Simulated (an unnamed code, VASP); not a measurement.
**HgH3 in VASP and in the unnamed code**

```
CELL_PARAMETERS angstrom
4.87780 0.00000 0.00000
0.00000 4.87780 0.00000
0.00000 0.00000 4.87780
ATOMIC_POSITIONS crystal
Hg 0.50000 0.50000 0.50000
Hg 0.00000 0.00000 0.00000
H 0.14135 0.50000 0.50000
H 0.85865 0.50000 0.50000
H 0.50000 0.14135 0.50000
H 0.50000 0.85865 0.50000
H 0.50000 0.50000 0.14135
H 0.50000 0.50000 0.85865
```

Alike in both runs: task relaxation of cell and atoms; functional PBE; k mesh 4 × 4 × 4; occupations gaussian, width 0.1 eV; no spin polarisation.

|  | VASP | unnamed code |
| --- | --- | --- |
| version | VASP 6.6.1 | unnamed code |
| potentials or method | VASP PAW PBE potentials, release 64 (Hg, H), cutoff 600 eV | scalar-relativistic, plane waves, PAW |
| valence electrons in the cell | 30 | 46 |

```tsv
	VASP	unnamed code	unnamed code less VASP
gap on the k mesh at the Fermi level, each at its own relaxed structure (eV)	3.91	3.98	+0.065
relaxed volume (Å³/atom)	29.88	30.52	+0.639
relaxed cell length with the largest relative difference (Å)	6.206	6.250	+0.0439
```

VASP's potentials hold 30 valence electrons a cell and the unnamed code's 46, so a difference there can come from the potentials and not from the codes.

Neither program's run includes spin-orbit coupling. Noted on VASP's run: the volume moved by over 15 %.

How long it took:

- unnamed code: 25 s of wall time on 1 thread of an Intel Xeon Platinum 8488C (Sapphire Rapids), started by `dft run input.yaml --threads 1 --pin off --max-ram 2560MiB --backend cpu --events-out ev --progress --plain --runs-dir out`.

Each run was timed once on a host shared with other jobs, which can slow it. The unnamed code's time covers its whole relaxation, of 13 steps. The unnamed code was a development build. These times show the scale of the cost.
